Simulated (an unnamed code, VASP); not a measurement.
# One calculation of Pd, two programs

The input INCAR:

```
SYSTEM = Pd
PREC = Accurate ; ENCUT = 520
EDIFF = 1E-6 ; ISMEAR = 0
SIGMA = 0.1 ; LREAL = .FALSE.
LASPH = .TRUE. ; NELM = 80
ALGO = Normal ; ISIF = 2
LWAVE = .FALSE. ; LCHARG = .FALSE.
GGA = PE ; NBANDS = 11
```

KPOINTS

```
regular mesh
0
G
  18 18 18
  0 0 0
```

The input POSCAR:

```
Pd
1.0
    0.0000000000      2.0028191220      2.0028191220
    2.0028191220      0.0000000000      2.0028191220
    2.0028191220      2.0028191220      0.0000000000
Pd
1
Direct
    0.0000000000      0.0000000000      0.0000000000
```

Input for the unnamed code:

```yaml
crystal:
  lattice:
    - [0.0, 2.002819122, 2.002819122]
    - [2.002819122, 0.0, 2.002819122]
    - [2.002819122, 2.002819122, 0.0]
  atoms:
    - { symbol: Pd, position: [0.0, 0.0, 0.0] }
basis:
  ecutwfc: 420
kpoints:
  mp_grid: { grid: [18, 18, 18] }
hamiltonian:
  xc: pbe
scf:
  occupations: { method: gaussian, width: 0.1 }
output:
  forces: true
  stress: true
  eigenvalues: true
  populations: true
  write_density: true
  write_potential: true
  elf: true
  volumetric_format: npy
```

Alike in both runs: task single point; functional PBE; k mesh 18 × 18 × 18; occupations gaussian, width 0.1 eV; no spin polarisation.

|  | VASP | unnamed code |
| --- | --- | --- |
| version | VASP 6.6.1 | unnamed code |
| potentials or method | VASP PAW PBE potentials, release 64 (Pd) | scalar-relativistic, plane waves, PAW |
| plane-wave cutoff (eV) | 520 | 420 |
| valence electrons in the cell | 10 | 18 |

The unnamed code gave:

```
gap on the k mesh at the Fermi level (eV) : none
pressure (GPa)                            : -7.1
```

Question: Which values does VASP return?

Answer: gap on the k mesh at the Fermi level (eV): none; pressure (GPa): -7.3.

A gap of «none» marks a metal or a gap that the smearing closes. VASP's potentials hold 10 valence electrons a cell and the unnamed code's 18, so a difference there can come from the potentials and not from the codes.

Time and hardware:

- unnamed code: 6.7 s of wall time on 1 thread (processor not recorded), started by `dft run input.yaml --threads 1 --pin off --max-ram 1331MiB --backend cpu --events-out ev --progress --plain --runs-dir out`.

Each time is that of a single run on a shared host, so it is rough. A time includes anything else that the run computed. The unnamed code was a development build.
